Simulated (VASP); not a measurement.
# Pt (Fm-3m) in VASP: single point with LDA

Aim: the single point of Pt with LDA.

Program: VASP 6.6.1. These are calculated values, not measurements. Logs are shortened: lines on timing, memory, paths and dates and some standing lists are left out, and cuts for length are marked.

### 1 The cell of the first run

Symmetry: Fm-3m, No. 225, cubic system. Conventional cell: a = 3.773 Å, b = 3.773 Å, c = 3.773 Å, α = 90.00°, β = 90.00°, γ = 90.00°. Pt (site symmetry m-3m) has 12 Pt at 2.67 Å within 3.5 Å.

### 2 Single point, LDA (13.43 Å³/atom)

File INCAR:

```
SYSTEM = Pt
PREC = Accurate ; ENCUT = 500
EDIFF = 1E-6 ; ISMEAR = 0
SIGMA = 0.1 ; LREAL = .False.
LASPH = .True. ; NELM = 120
ALGO = Normal ; ISIF = 2
LWAVE = .False. ; LCHARG = .False.
NBANDS = 11 ; GGA_COMPAT = .False.
```

File KPOINTS:

```
Automatic mesh
0
Gamma
  18 18 18
  0 0 0
```

File POSCAR:

```
Pt
1.0
    0.0000000000      1.8865712080      1.8865712080
    1.8865712080      0.0000000000      1.8865712080
    1.8865712080      1.8865712080      0.0000000000
Pt
1
Direct
    0.0000000000      0.0000000000      0.0000000000
```

Potentials or basis: VASP PAW LDA potentials, release 64 (Pt).

Command:

```
$ cat potpaw_LDA.64/Pt/POTCAR > POTCAR
$ mpirun -np 1 vasp_std > vasp.out
```

OUTCAR:

```text
SYSTEM = Pt
   PREC = Accurate
   ENCUT = 500
   EDIFF = 1E-6
   ISMEAR = 0
   LREAL = .False.
   LASPH = .True.
   NELM = 120
   ISIF = 2

 ion  position               nearest neighbor table
   1  0.000  0.000  0.000-

  LATTYP: Found a face centered cubic cell.
 ALAT       =     3.7731424160

  Lattice vectors:

 A1 = (   0.0000000000,   1.8865712080,   1.8865712080)
 A2 = (   1.8865712080,   0.0000000000,   1.8865712080)
 A3 = (   1.8865712080,   1.8865712080,   0.0000000000)

Analysis of symmetry for initial positions (statically):
=====================================================================
 Subroutine PRICEL returns:
 Original cell was already a primitive cell.

 Routine SETGRP: Setting up the symmetry group for a
 face centered cubic supercell.

 Subroutine GETGRP returns: Found 48 space group operations
 (whereof 48 operations were pure point group operations)
 out of a pool of 48 trial point group operations.

The static configuration has the point symmetry O_h .

Analysis of symmetry for dynamics (positions and initial velocities):
=====================================================================
 Subroutine PRICEL returns:
 Original cell was already a primitive cell.

 Routine SETGRP: Setting up the symmetry group for a
 face centered cubic supercell.

 Subroutine GETGRP returns: Found 48 space group operations
 (whereof 48 operations were pure point group operations)
 out of a pool of 48 trial point group operations.

The dynamic configuration has the point symmetry O_h .

 Subroutine INISYM returns: Found 48 space group operations
 (whereof 48 operations are pure point group operations),
 and found     1 'primitive' translations

----------------------------------------------------------------------------------------

                                     Primitive cell

  volume of cell :      13.4292

  direct lattice vectors                    reciprocal lattice vectors
     0.000000000  1.886571208  1.886571208    -0.265031077  0.265031077  0.265031077
     1.886571208  0.000000000  1.886571208     0.265031077 -0.265031077  0.265031077
     1.886571208  1.886571208  0.000000000     0.265031077  0.265031077 -0.265031077

  length of vectors
     2.668014589  2.668014589  2.668014589     0.459047292  0.459047292  0.459047292

  position of ions in fractional coordinates (direct lattice)
     0.000000000  0.000000000  0.000000000

  ion indices of the primitive-cell ions
   primitive index   ion index
                 1           1

----------------------------------------------------------------------------------------

 KPOINTS: Automatic mesh

Automatic generation of k-mesh.
 Grid dimensions read from file:
 generate k-points for:   18   18   18

 Generating k-lattice:

  Cartesian coordinates                     Fractional coordinates (reciprocal lattice)
    -0.014723949  0.014723949  0.014723949     0.055555556  0.000000000  0.000000000
     0.014723949 -0.014723949  0.014723949     0.000000000  0.055555556  0.000000000
     0.014723949  0.014723949 -0.014723949     0.000000000  0.000000000  0.055555556

  Length of vectors
     0.025502627  0.025502627  0.025502627

  Shift w.r.t. Gamma in fractional coordinates (k-lattice)
     0.000000000  0.000000000  0.000000000

 Subroutine IBZKPT returns following result:
 ===========================================

 Found    195 irreducible k-points:

 Following reciprocal coordinates:
            Coordinates               Weight
  0.000000  0.000000  0.000000      1.000000
  0.055556  0.000000  0.000000      8.000000
  0.111111  0.000000  0.000000      8.000000
  0.166667  0.000000  0.000000      8.000000
  0.222222  0.000000  0.000000      8.000000
  0.277778  0.000000  0.000000      8.000000
[... 16 lines left out ...]
 -0.277778  0.055556  0.000000     24.000000
 -0.222222  0.055556  0.000000     24.000000
 [... further k-points ...]
   k-points           NKPTS =    195   k-points in BZ     NKDIM =    195   number of bands    NBANDS=     11
   number of dos      NEDOS =    301   number of ions     NIONS =      1
   total plane-waves  NPLWV =   8000
   dimension x,y,z NGX =    20 NGY =   20 NGZ =   20
   dimension x,y,z NGXF=    40 NGYF=   40 NGZF=   40
   ions per type =               1
   NGX,Y,Z   is equivalent  to a cutoff of  12.46, 12.46, 12.46 a.u.
   NGXF,Y,Z  is equivalent  to a cutoff of  24.92, 24.92, 24.92 a.u.
 SYSTEM =  Pt
   PREC   = accura    normal or accurate (medium, high low for compatibility)
   ISTART =      0    job   : 0-new  1-cont  2-samecut
   ICHARG =      2    charge: 1-file 2-atom 10-const
   ISPIN  =      1    spin polarized calculation?
   LNONCOLLINEAR =      F non collinear calculations
   LSORBIT =      F    spin-orbit coupling
   LASPH  =      T    aspherical Exc in radial PAW
   ENCUT  =  500.0 eV  36.75 Ry    6.06 a.u.   4.86  4.86  4.86*2*pi/ulx,y,z
   NELM   =    120;   NELMIN=  2; NELMDL= -5     # of ELM steps
   EDIFF  = 0.1E-05   stopping-criterion for ELM
   LREAL  =      F    real-space projection
   EDIFFG = 0.1E-04   stopping-criterion for IOM
   NSW    =      0    number of steps for IOM
   IBRION =     -1    ionic relax: 0-MD 1-quasi-New 2-CG
   NFREE  =      0    steps in history (QN), initial steepest desc. (CG)
   ISIF   =      2    stress and relaxation
   ISYM   =      2    0-nonsym 1-usesym 2-fastsym
   POTIM  = 0.5000    time-step for ionic-motion
   TEBEG  =    0.0;   TEEND  =   0.0 temperature during run
   PSTRESS=    0.0 pullay stress
   NELECT =      10.0000    total number of electrons
   NUPDOWN=      -1.0000    fix difference up-down
   EMIN   =  10.00;   EMAX   =-10.00  energy-range for DOS
   EFERMI =   0.00;   METHOD = LEGACY
   ISMEAR =     0;   SIGMA  =   0.10  broadening in eV -4-tet -1-fermi 0-gaus
   EFERMI_NEDOS =   21; number of points for ismear=-14 and -15
   IALGO  =     38    algorithm
   IMIX   =      4    mixing-type and parameters
     AMIX     =   0.40;   BMIX     =  1.00
     AMIX_MAG =   1.60;   BMIX_MAG =  1.00
  volume/ion in A,a.u.               =      13.43        90.62
  Fermi-wavevector in a.u.,A,eV,Ry     =   1.483856  2.804080 29.957680  2.201827
  Thomas-Fermi vector in A             =   2.597465
   LORBIT       =      0    0 simple, 1 ext, 2 COOP (PROOUT), +10 PAW based schemes
   GGA     = CA    functional components
   LHFCALC =     F    Hartree Fock is set to
   AEXX    =    0.0000 exact exchange contribution
   IVDW    =     0    specifies the selected vdW correction
   LEPSILON=     F    determine dielectric tensor
   LRPA    =     F    only Hartree local field effects (RPA)
 non-spin polarized calculation
 Gauss-broadening in eV      SIGMA  =   0.10
  energy-cutoff  :      500.00
  volume of cell :       13.43
 maximum number of plane-waves:       349
   NGX =  9   NGY =  9   NGZ =  9

 number of electron      10.0000001 magnetization

 Free energy of the ion-electron system (eV)
  ---------------------------------------------------
  ext. energy  EPLUGINS =         0.00000000
  ---------------------------------------------------
  free energy    TOTEN  =        -7.35782161 eV

  energy without entropy =       -7.34913678  energy(sigma->0) =       -7.35347920

 E-fermi :  13.5643     XC(G=0): -14.3686

 val. band max:       13.5625107304   @ k =  -0.3333   0.3889   0.1111
 cond. band min:      13.5955686334   @ k =  -0.4444   0.2778   0.0556
 fundamental gap:      0.0330579030
 Fermi energy:        13.5642745868

 k-point     1 :       0.0000    0.0000    0.0000
  band No.  band energies     occupation
      1       1.9383      2.00000
      2       8.9491      2.00000
      3       8.9491      2.00000
      4       8.9491      2.00000
      5      11.5952      2.00000
      6      11.5952      2.00000
      7      27.7431      0.00000
      8      33.3412      0.00000
      9      33.3412      0.00000
     10      33.3412      0.00000
     11      39.2376      0.00000

 k-point     2 :       0.0556    0.0000    0.0000
  band No.  band energies     occupation
      1       2.0786      2.00000
      2       8.8791      2.00000
      3       9.0083      2.00000
      4       9.0083      2.00000
      5      11.5579      2.00000
      6      11.5579      2.00000
      7      27.9814      0.00000
      8      32.6714      0.00000
      9      33.5735      0.00000
     10      33.5735      0.00000
     11      40.0466      0.00000

 k-point     3 :       0.1111    0.0000    0.0000
  band No.  band energies     occupation
      1       2.4851      2.00000
      2       8.7009      2.00000
      3       9.1635      2.00000
      4       9.1635      2.00000
      5      11.4768      2.00000
      6      11.4768      2.00000
      7      28.6370      0.00000
      8      31.2776      0.00000
      9      34.2523      0.00000
     10      34.2523      0.00000
     11      41.4053      0.00000

 k-point     4 :       0.1667    0.0000    0.0000
  band No.  band energies     occupation
      1       3.1063      2.00000
      2       8.5063      2.00000
      3       9.3390      2.00000
      4       9.3390      2.00000
      5      11.4469      2.00000
      6      11.4469      2.00000
      7      29.3961      0.00000
      8      29.8562      0.00000
      9      35.3240      0.00000
     10      35.3240      0.00000
     11      40.1334      0.00000
[... 239 lines left out ...]
 k-point    22 :      -0.3333    0.0556    0.0000
  band No.  band energies     occupation
      1       4.9708      2.00000
      2       9.0607      2.00000
      3       9.1960      2.00000
      4       9.7185      2.00000
      5      12.3969      2.00000
      6      13.3085      1.99970
      7      24.1009      0.00000
      8      28.8121      0.00000
      9      34.2659      0.00000
     10      36.2816      0.00000
     11      39.3349      0.00000

 k-point    23 :      -0.2778    0.0556    0.0000
  band No.  band energies     occupation
      1       4.7254      2.00000
      2       8.7758      2.00000
      3       9.2825      2.00000
      4       9.3711      2.00000
      5      11.7901      2.00000
      6      12.6961      2.00000
      7      26.0163      0.00000
      8      29.7946      0.00000
      9      35.4168      0.00000
     10      37.4767      0.00000
     11      38.3806      0.00000

 k-point    24 :      -0.2222    0.0556    0.0000
  band No.  band energies     occupation
      1       4.1791      2.00000
      2       8.3644      2.00000
      3       9.4159      2.00000
      4       9.4956      2.00000
      5      11.3192      2.00000
      6      12.1611      2.00000
      7      27.7148      0.00000
      8      30.4007      0.00000
      9      35.7248      0.00000
     10      36.9841      0.00000
     11      38.1676      0.00000

 [... further k-points ...]
[... 5 lines left out ...]
  --------------------------------------------------------------------------------------
  -------------------------------------------------------------------------------------
  Total        3.2231224      3.2231224      3.2231224      0.0000000      0.0000000      0.0000000
  in kB      384.5366891    384.5366891    384.5366891      0.0000000      0.0000000      0.0000000
  external PRESSURE =     384.5366891 kB  Pullay stress =       0.0000000 kB

 VOLUME and BASIS-vectors are now :
 -----------------------------------------------------------------------------
  energy-cutoff  :      500.00
  volume of cell :       13.43
      direct lattice vectors                 reciprocal lattice vectors
     0.000000000  1.886571208  1.886571208    -0.265031077  0.265031077  0.265031077
     1.886571208  0.000000000  1.886571208     0.265031077 -0.265031077  0.265031077
     1.886571208  1.886571208  0.000000000     0.265031077  0.265031077 -0.265031077

 POSITION                                       TOTAL-FORCE (eV/Angst)
 -----------------------------------------------------------------------------------
      0.00000      0.00000      0.00000         0.000000      0.000000     -0.000000
 -----------------------------------------------------------------------------------
    total drift:                                0.000000      0.000000     -0.000000

  FREE ENERGIE OF THE ION-ELECTRON SYSTEM (eV)
  ---------------------------------------------------
  free  energy   TOTEN  =        -7.3578216136 eV

  energy  without entropy=       -7.3491367766  energy(sigma->0) =       -7.35347920
```

It took 11 s on 1 thread of Intel Xeon 8481C, shared host; peak memory 0.14 GiB.

What came out:

```yaml
Free_energy: -7.3578 eV
Pressure: 38.5 GPa
Band_gap_on_the_k_mesh: zero (bands 5 and 6 overlap by 2.74 eV)
```

Levels at points of the mesh, in eV from the Fermi level:
```tsv
k point	band 3	band 4	band 5	band 6	band 7	band 8
(0.00, 0.00, 0.00)	-4.62	-4.62	-1.97	-1.97	14.18	19.78
(0.50, 0.00, 0.00)	-4.70	-0.97	0.07	0.07	6.79	13.79
(0.50, 0.50, 0.00)	0.04	0.62	0.62	1.55	10.23	11.69
```

Caveat: the cell stands under pressure; spin-orbit coupling is left out, which moves the levels of the heavy elements.

The gap in the log of VASP goes by the Fermi energy; the results here count the filled bands.